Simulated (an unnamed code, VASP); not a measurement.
**One calculation of Sr, two programs**

```xyz
3
Lattice="6.5763 0.0000 0.0000 -3.2881 5.6952 0.0000 0.0000 0.0000 3.9080" Properties=species:S:1:pos:R:3 pbc="T T T"
Sr    0.0000    0.0000    0.0000
Sr    0.0000    3.7968    1.9540
Sr    3.2881    1.8984    1.9540
```

Alike in both runs: functional LDA; k mesh 6 × 6 × 8; occupations fermi-dirac, width 0.1 eV; no spin polarisation.

The unnamed code relaxed the structure, and its values are those at the end. VASP's run is a single point on that final structure, the one shown.

|  | VASP | unnamed code |
| --- | --- | --- |
| version | VASP 6.6.1 | unnamed code |
| potentials or method | VASP PAW LDA potentials, release 64 (Sr_sv) | plane waves (420 eV) with PAW, scalar-relativistic |
| plane-wave cutoff (eV) | 520 | 420 |
| valence electrons in the cell | 30 | 30 |

|  | VASP | unnamed code | unnamed code less VASP |
| --- | --- | --- | --- |
| pressure (GPa) | 0.0 | 0.0 | +0.01 |

The unnamed code warns that its potentials were made for another functional, while VASP's fit it. LDA's correlation is that of Perdew and Zunger in VASP and of Perdew and Wang (1992) in the unnamed code.

How long it took:

- unnamed code: 13 s of wall time on 2 threads of an Arm Neoverse V2.

Each run was timed once on a shared host, so it is rough. The unnamed code's time covers its whole relaxation, of 5 steps. The unnamed code was a development build.
